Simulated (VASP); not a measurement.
# SrVO3 (Pm-3m) in VASP: a series of runs

SrVO3 is run at these levels: r2SCAN, PBE; tasks: single point.

All numbers are computed with VASP 6.6.1; they aren't measurements. Logs are shortened: lines on timing, memory, paths and dates and some standing lists are left out, and cuts for length are marked.

### Step 1. The cell of the first run

Symmetry: Pm-3m, No. 221, cubic system. The conventional cell has a = 3.840 Å, b = 3.840 Å, c = 3.840 Å, α = 90.00°, β = 90.00°, γ = 90.00°. Within 3.6 Å of Sr (site symmetry m-3m) lie 12 O at 2.72 Å and 8 V at 3.33 Å. V (site symmetry m-3m) has 6 O at 1.92 Å within 2.5 Å. O (site symmetry 4/mmm) has 2 V at 1.92 Å within 2.5 Å.

### Step 2. Single point, r2SCAN

POSCAR reads:

```
SrVO3
1.0
    3.8403766576      0.0000000000      0.0000000000
    0.0000000000      3.8403766576      0.0000000000
    0.0000000000      0.0000000000      3.8403766576
Sr V O
1 1 3
Direct
    0.5000000000      0.5000000000      0.5000000000
    0.0000000000      0.0000000000      0.0000000000
    0.5000000000      0.0000000000      0.0000000000
    0.0000000000      0.5000000000      0.0000000000
    0.0000000000      0.0000000000      0.5000000000
```

INCAR.step1 reads:

```
SYSTEM = SrVO3
PREC = Accurate
ENCUT = 520
ISMEAR = 0
SIGMA = 0.05
LREAL = .False.
LASPH = .True.
NELM = 100
NBANDS = 28
GGA = PE
ALGO = Normal
EDIFF = 1E-4
LWAVE = .True.
LCHARG = .False.
```

INCAR.step2 reads:

```
SYSTEM = SrVO3
PREC = Accurate
ENCUT = 520
EDIFF = 1E-7
ISMEAR = 0
SIGMA = 0.05
LREAL = .False.
LASPH = .True.
NELM = 100
ALGO = Normal
ISIF = 2
LWAVE = .False.
LCHARG = .True.
METAGGA = R2SCAN
LMIXTAU = .True.
LELF = .True.
LVHAR = .True.
NBANDS = 28
ISTART = 1
```

KPOINTS reads:

```
Automatic mesh
0
Gamma
  8 8 8
  0 0 0
```

Potentials or basis: VASP PAW PBE potentials, release 64 (Sr_sv, V_sv, O).

On the command line:

```bash
cat potpaw_PBE.64/Sr_sv/POTCAR potpaw_PBE.64/V_sv/POTCAR potpaw_PBE.64/O/POTCAR > POTCAR
cp INCAR.step1 INCAR
mpirun -np 1 vasp_std > vasp.out
cp INCAR.step2 INCAR
mpirun -np 1 vasp_std > vasp.out
```

OUTCAR:

```text
SYSTEM = SrVO3
   PREC = Accurate
   ENCUT = 520
   EDIFF = 1E-7
   ISMEAR = 0
   LREAL = .False.
   LASPH = .True.
   NELM = 100
   ISIF = 2
   METAGGA = R2SCAN
   ISTART = 1

 ion  position               nearest neighbor table
   1  0.500  0.500  0.500-   3 2.72   4 2.72   5 2.72   3 2.72   4 2.72   3 2.72   5 2.72   3 2.72
                             4 2.72   5 2.72   4 2.72   5 2.72   2 3.33   2 3.33   2 3.33   2 3.33
   2  0.000  0.000  0.000-   3 1.92   4 1.92   5 1.92   5 1.92   4 1.92   3 1.92   1 3.33   1 3.33
                             1 3.33   1 3.33   1 3.33   1 3.33   1 3.33   1 3.33
   3  0.500  0.000  0.000-   2 1.92   2 1.92   1 2.72   1 2.72   1 2.72   1 2.72
   4  0.000  0.500  0.000-   2 1.92   2 1.92   1 2.72   1 2.72   1 2.72   1 2.72
   5  0.000  0.000  0.500-   2 1.92   2 1.92   1 2.72   1 2.72   1 2.72   1 2.72

  LATTYP: Found a simple cubic cell.
 ALAT       =     3.8403766576

  Lattice vectors:

 A1 = (   3.8403766576,   0.0000000000,   0.0000000000)
 A2 = (   0.0000000000,   3.8403766576,   0.0000000000)
 A3 = (   0.0000000000,   0.0000000000,   3.8403766576)

Analysis of symmetry for initial positions (statically):
=====================================================================
 Subroutine PRICEL returns:
 Original cell was already a primitive cell.

 Routine SETGRP: Setting up the symmetry group for a
 simple cubic supercell.

 Subroutine GETGRP returns: Found 48 space group operations
 (whereof 48 operations were pure point group operations)
 out of a pool of 48 trial point group operations.

The static configuration has the point symmetry O_h .

Analysis of symmetry for dynamics (positions and initial velocities):
=====================================================================
 Subroutine PRICEL returns:
 Original cell was already a primitive cell.

 Routine SETGRP: Setting up the symmetry group for a
 simple cubic supercell.

 Subroutine GETGRP returns: Found 48 space group operations
 (whereof 48 operations were pure point group operations)
 out of a pool of 48 trial point group operations.

The dynamic configuration has the point symmetry O_h .

 Subroutine INISYM returns: Found 48 space group operations
 (whereof 48 operations are pure point group operations),
 and found     1 'primitive' translations

----------------------------------------------------------------------------------------

                                     Primitive cell

[... 98 lines left out ...]
   EDIFFG = 0.1E-05   stopping-criterion for IOM
   NSW    =      0    number of steps for IOM
   IBRION =     -1    ionic relax: 0-MD 1-quasi-New 2-CG
   NFREE  =      0    steps in history (QN), initial steepest desc. (CG)
   ISIF   =      2    stress and relaxation
   ISYM   =      2    0-nonsym 1-usesym 2-fastsym
   POTIM  = 0.5000    time-step for ionic-motion
   TEBEG  =    0.0;   TEEND  =   0.0 temperature during run
   PSTRESS=    0.0 pullay stress
   NELECT =      41.0000    total number of electrons
   NUPDOWN=      -1.0000    fix difference up-down
   EMIN   =  10.00;   EMAX   =-10.00  energy-range for DOS
   EFERMI =   0.00;   METHOD = LEGACY
   ISMEAR =     0;   SIGMA  =   0.05  broadening in eV -4-tet -1-fermi 0-gaus
   EFERMI_NEDOS =   21; number of points for ismear=-14 and -15
   IALGO  =     38    algorithm
   IMIX   =      4    mixing-type and parameters
     AMIX     =   0.40;   BMIX     =  1.00
     AMIX_MAG =   1.60;   BMIX_MAG =  1.00
  volume/ion in A,a.u.               =      11.33        76.44
  Fermi-wavevector in a.u.,A,eV,Ry     =   1.469927  2.777758 29.397891  2.160684
  Thomas-Fermi vector in A             =   2.585245
   LORBIT       =      0    0 simple, 1 ext, 2 COOP (PROOUT), +10 PAW based schemes
   METAGGA = R2SCAN    functional components
   LHFCALC =     F    Hartree Fock is set to
   AEXX    =    0.0000 exact exchange contribution
   IVDW    =     0    specifies the selected vdW correction
   LEPSILON=     F    determine dielectric tensor
   LRPA    =     F    only Hartree local field effects (RPA)
 non-spin polarized calculation
 Gauss-broadening in eV      SIGMA  =   0.05
  energy-cutoff  :      520.00
  volume of cell :       56.64
 maximum number of plane-waves:      1568
 NGX is ok and might be reduce to    30
   NGX = 15   NGY = 15   NGZ = 15

 number of electron      41.0000017 magnetization

 Free energy of the ion-electron system (eV)
  ---------------------------------------------------
  ext. energy  EPLUGINS =         0.00000000
  ---------------------------------------------------
  free energy    TOTEN  =       -62.35180887 eV

  energy without entropy =      -62.34703239  energy(sigma->0) =      -62.34942063

 E-fermi :   6.4035     XC(G=0): -12.2752

 val. band max:        6.3492187537   @ k =   0.2500   0.2500   0.0000
 cond. band min:       6.4079203731   @ k =   0.2500   0.0000   0.0000
 fundamental gap:      0.0587016194
 Fermi energy:         6.4034887303

 k-point     1 :       0.0000    0.0000    0.0000
  band No.  band energies     occupation
      1     -62.3779      2.00000
      2     -35.0759      2.00000
      3     -35.0759      2.00000
      4     -35.0759      2.00000
      5     -29.6590      2.00000
      6     -14.7940      2.00000
[... 733 lines left out ...]
     27      13.1255      0.00000
     28      13.7764      0.00000

 [... further k-points ...]

------------------------ aborting loop because EDIFF is reached ----------------------------------------

  FORCE on cell =-STRESS in cart. coord.  units (eV):
  Direction    XX          YY          ZZ          XY          YZ          ZX
  --------------------------------------------------------------------------------------
  -------------------------------------------------------------------------------------
  Total       -0.3552560     -0.3552560     -0.3552560      0.0000000     -0.0000000     -0.0000000
  in kB      -10.0491791    -10.0491791    -10.0491791      0.0000000     -0.0000000     -0.0000000
  external PRESSURE =     -10.0491791 kB  Pullay stress =       0.0000000 kB

 VOLUME and BASIS-vectors are now :
 -----------------------------------------------------------------------------
  energy-cutoff  :      520.00
  volume of cell :       56.64
      direct lattice vectors                 reciprocal lattice vectors
     3.840376658  0.000000000  0.000000000     0.260391125  0.000000000  0.000000000
     0.000000000  3.840376658  0.000000000     0.000000000  0.260391125  0.000000000
     0.000000000  0.000000000  3.840376658     0.000000000  0.000000000  0.260391125

 POSITION                                       TOTAL-FORCE (eV/Angst)
 -----------------------------------------------------------------------------------
      1.92019      1.92019      1.92019         0.000000      0.000000      0.000000
      0.00000      0.00000      0.00000         0.000000      0.000000      0.000000
      1.92019      0.00000      0.00000         0.000000      0.000000      0.000000
      0.00000      1.92019      0.00000         0.000000      0.000000      0.000000
      0.00000      0.00000      1.92019         0.000000      0.000000      0.000000
 -----------------------------------------------------------------------------------
    total drift:                                0.000000     -0.000000      0.000000

  FREE ENERGIE OF THE ION-ELECTRON SYSTEM (eV)
  ---------------------------------------------------
  free  energy   TOTEN  =       -62.3518088732 eV

  energy  without entropy=      -62.3470323861  energy(sigma->0) =      -62.34942063
```

It took 1.7 min on 1 thread of Intel Xeon 6975P-C (Granite Rapids), shared host; peak memory 0.2 GiB.

What came out:

```yaml
Free_energy: -62.3518 eV
Pressure: -1.0 GPa
```

Caveat: the PAW data sets were made with another functional, which shifts forces and pressure a little; an odd number of electrons without spin polarisation forces a metal; a magnetic or distorted state may lie lower; the run has no spin polarisation; semilocal functionals often make such compounds metallic where correlation or magnetic order opens a gap, which also shifts bond lengths.

### Step 3. Single point, PBE, collinear spin, ferromagnetic start

This run uses another cell than the first one, of 11.45 Å³/atom, 1.010 times its volume.

INCAR reads:

```
SYSTEM = SrVO3
PREC = Accurate ; ENCUT = 520
EDIFF = 1E-6 ; ISMEAR = 0
SIGMA = 0.05 ; LREAL = .False.
LASPH = .True. ; NELM = 150
ALGO = Normal ; ISIF = 2
LWAVE = .False. ; LCHARG = .False.
ISPIN = 2 ; MAGMOM = 0 1 0 0 0
LORBIT = 11 ; LMAXMIX = 4
GGA = PE ; NBANDS = 32
```

KPOINTS reads:

```
regular mesh
0
Gamma
  6 6 6
  0 0 0
```

POSCAR, as its differences from that of step 2:

```diff
@@ -2,5 +2,5 @@
 1.0
-    3.8403766576      0.0000000000      0.0000000000
-    0.0000000000      3.8403766576      0.0000000000
-    0.0000000000      0.0000000000      3.8403766576
+    3.8536605589      0.0000000000      0.0000000000
+    0.0000000000      3.8536605589      0.0000000000
+    0.0000000000      0.0000000000      3.8536605589
 Sr V O
```

Potentials or basis: VASP PAW PBE potentials, release 64 (Sr_sv, V_sv, O).

On the command line:

```bash
cat potpaw_PBE.64/Sr_sv/POTCAR potpaw_PBE.64/V_sv/POTCAR potpaw_PBE.64/O/POTCAR > POTCAR
mpirun -np 1 vasp_std > vasp.out
```

It took 36 s on 1 thread of Intel Xeon 6975P-C (Granite Rapids), shared host; peak memory 0.22 GiB.

The run converged. Its results:

- Free energy: -39.2711 eV
- Pressure: 1.8 GPa
- Net moment: 0.50 μB per cell
- Site moments: Sr +0.00; V +0.48; O -0.01 μB
- Valence electrons inside the program's atomic spheres: Sr 8.02; V 11.56; O 5.04

Levels at points of the mesh, in eV from the Fermi level:
Spin up:
```csv
k point,band 18,band 19,band 20,band 21,band 22,band 23
"(0.00, 0.00, 0.00)",-2.35,-2.35,-2.35,-1.18,-1.18,-1.18
"(0.50, 0.00, 0.00)",-4.02,-2.79,-2.79,-1.06,0.76,0.76
"(0.50, 0.50, 0.00)",-3.55,-3.55,-2.05,0.73,0.73,1.07
"(0.50, 0.50, 0.50)",-1.96,-1.96,-1.96,1.30,1.30,1.30
```
Spin down:
```csv
k point,band 16,band 17,band 18,band 19,band 20,band 21,band 22,band 23,band 24,band 25
"(0.00, 0.00, 0.00)",-3.17,-3.17,-2.36,-2.36,-2.36,-0.62,-0.62,-0.62,1.42,1.42
"(0.50, 0.00, 0.00)",-4.41,-4.41,-4.02,-2.80,-2.80,-0.49,1.24,1.24,1.43,3.68
"(0.50, 0.50, 0.00)",-4.94,-4.04,-3.55,-3.55,-2.06,1.22,1.22,1.60,2.42,5.53
"(0.50, 0.50, 0.50)",-5.77,-5.77,-1.96,-1.96,-1.96,1.81,1.81,1.81,5.26,5.26
```

Caveat: semilocal functionals often make such compounds metallic where correlation or magnetic order opens a gap, which also shifts bond lengths.

(Continued in part 2 of 2.)
